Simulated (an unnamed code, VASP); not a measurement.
# TaAs: VASP beside the unnamed code

Contents of INCAR:

```
SYSTEM = TaAs
ALGO = Normal
EDIFF = 1E-6
ENCUT = 500
GGA = PE
GGA_COMPAT = .FALSE.
ISIF = 2
ISMEAR = 0
LASPH = .TRUE.
LCHARG = .FALSE.
LREAL = .FALSE.
LWAVE = .FALSE.
NBANDS = 15
NELM = 120
PREC = Accurate
SIGMA = 0.05
```

KPOINTS

```
k-points
0
G
  12 12 12
  0 0 0
```

File POSCAR:

```
TaAs
1.0
    0.0000000000      2.6031519958      2.6031519958
    2.6031519958      0.0000000000      2.6031519958
    2.6031519958      2.6031519958      0.0000000000
Ta As
1 1
Direct
    0.5000000000      0.5000000000      0.5000000000
    0.0000000000      0.0000000000      0.0000000000
```

Input for the unnamed code:

```yaml
crystal:
  lattice:
    - [0.0, 2.6031519958, 2.6031519958]
    - [2.6031519958, 0.0, 2.6031519958]
    - [2.6031519958, 2.6031519958, 0.0]
  atoms:
    - { symbol: Ta, position: [0.5, 0.5, 0.5] }
    - { symbol: As, position: [0.0, 0.0, 0.0] }
basis:
  ecutwfc: 420
  ecutrho_ratio: 4
kpoints:
  mp_grid: { grid: [12, 12, 12] }
hamiltonian:
  xc: pbe
scf:
  occupations: { method: gaussian, width: 0.05 }
output:
  forces: true
  stress: true
  eigenvalues: true
```

Alike in both runs: task single point; functional PBE; k mesh 12 × 12 × 12; occupations gaussian, width 0.05 eV; no spin polarisation.

|  | VASP | unnamed code |
| --- | --- | --- |
| version | VASP 6.6.1 | unnamed code |
| potentials or method | VASP PAW PBE potentials, release 64 (Ta_pv, As) | scalar-relativistic, plane waves, PAW |
| plane-wave cutoff (eV) | 500 | 420 |
| valence electrons in the cell | 16 | 28 |

VASP gave:

* gap on the k mesh at the Fermi level (eV): none
* pressure (GPa): 6.2

Estimate the unnamed code's values.

gap on the k mesh at the Fermi level (eV): none; pressure (GPa): 5.7.

A gap of «none» marks a metal or a gap that the smearing closes. VASP's potentials hold 16 valence electrons a cell and the unnamed code's 28, so a difference there can come from the potentials and not from the codes.

Spin-orbit coupling is off throughout.

Cost of the runs:

|  | VASP | unnamed code |
| --- | --- | --- |
| wall time | not given | 1.7 s |
| run on | 1 core | 2 threads |
| processor | Intel Xeon 8259CL | Arm Neoverse V2 |
| launch command | `mpirun -np 1 vasp_std > vasp.out` | `dft run input.yaml --threads 2 --pin off --max-ram 2662MiB --backend cpu --events-out ev --progress --plain --runs-dir out` |

Each time is that of a single run on a host shared with other jobs, which can slow it. A run may also have computed things that aren't shown. The unnamed code was a development build. These times show the scale of the cost.
